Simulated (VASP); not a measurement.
Set up this calculation in VASP 6.6.1, as the native input.

```yaml
Task: single point
Functional: PBE
Potentials_or_basis: VASP PAW PBE potentials, release 64 (Si)
Cutoff: 520 eV
k_mesh: 16 × 16 × 16
Occupations: gaussian, width 0.01 eV
Spin: no spin polarisation
Dipole_correction: no
Further_INCAR_settings: ALGO = Normal; EDIFF = 1e-07; NBANDS = 11
```

The structure of Si lies in POSCAR:

```
Si
1.0
    0.0000000000      2.7221188977      2.7221188977
    2.7221188977      0.0000000000      2.7221188977
    2.7221188977      2.7221188977      0.0000000000
Si
2
Direct
    0.0000000000      0.0000000000      0.0000000000
    0.2500000000      0.2500000000      0.2500000000
```

These files were run (other wordings do the same):

INCAR

```
  PREC = Accurate
  ENCUT = 520
  EDIFF = 1E-7
  ISMEAR = 0
  SIGMA = 0.01
  LREAL = False
  LASPH = True
  NELM = 60
  ALGO = Normal
  ISIF = 2
  LWAVE = False
  LCHARG = False
  GGA = PE
  NBANDS = 11
```

KPOINTS

```
regular mesh
0
Gamma
  16 16 16
```

Potentials or basis: VASP PAW PBE potentials, release 64 (Si).

Run with:

```bash
$ cat potpaw_PBE.64/Si/POTCAR > POTCAR
$ mpirun -np 1 vasp_std > vasp.out
```

Results of the run:

```yaml
Pressure: 1.2 GPa
Band_gap_on_the_k_mesh: 0.59 eV, indirect (least direct gap 2.56 eV)
```

Run time: 120 s on 1 thread of Intel Xeon 8259CL, with other jobs on the host, peak memory 0.19 GiB.
